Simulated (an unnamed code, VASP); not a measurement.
# Two plane-wave programs on Ca2Al2O3

```
Ca Al O
1.0
    -3.70394    3.70394    3.70394
     3.70394   -3.70394    3.70394
     3.70394    3.70394   -3.70394
Ca Al O
4 4 6
Direct
  0.00105 0.50000 0.00000
  0.00000 0.00105 0.50000
  0.50000 0.00000 0.00105
  0.49895 0.49895 0.49895
  0.50000 0.00000 0.49882
  0.49882 0.50000 0.00000
  0.00000 0.49882 0.50000
  0.00118 0.00118 0.00118
  0.52639 0.75000 0.27639
  0.25000 0.22361 0.97361
  0.75000 0.27639 0.52639
  0.97361 0.25000 0.22361
  0.22361 0.97361 0.25000
  0.27639 0.52639 0.75000
```

Alike in both runs: functional PBE; k mesh 6 × 6 × 6; occupations gaussian, width 0.1 eV; no spin polarisation.

The unnamed code relaxed the structure, and its values are those at the end. VASP's run is a single point on that final structure, the one shown.

|  | VASP | unnamed code |
| --- | --- | --- |
| version | VASP 6.6.1 | unnamed code |
| potentials or method | VASP PAW PBE potentials, release 64 (Ca_sv, Al, O) | scalar-relativistic, plane waves, PAW |
| plane-wave cutoff (eV) | 520 | 420 |
| valence electrons in the cell | 88 | 88 |

```tsv
	VASP	unnamed code	unnamed code less VASP
gap on the k mesh at the Fermi level (eV)	none	none	-
pressure (GPa)	0.1	0.0	-0.14
rms of the force components (eV/Å)	0.003	0.004	+0.0001
```

A gap of «none» marks a metal or a gap that the smearing closes.

Cost of the runs:

|  | unnamed code | VASP |
| --- | --- | --- |
| wall time | 51 s | not given |
| run on | 1 thread | 1 core |
| processor | Intel Xeon 6975P-C (Granite Rapids) | AMD EPYC 9R14 (Zen 4) |
| launch command | `dft run input.yaml --threads 1 --pin off --max-ram 2560MiB --backend cpu --events-out ev --progress --plain --runs-dir out` | `mpirun -np 1 vasp_std > vasp.out` |

Each time is that of a single run on a shared host, so it is rough. The unnamed code's time covers its whole relaxation, of 5 steps. The unnamed code was a development build.
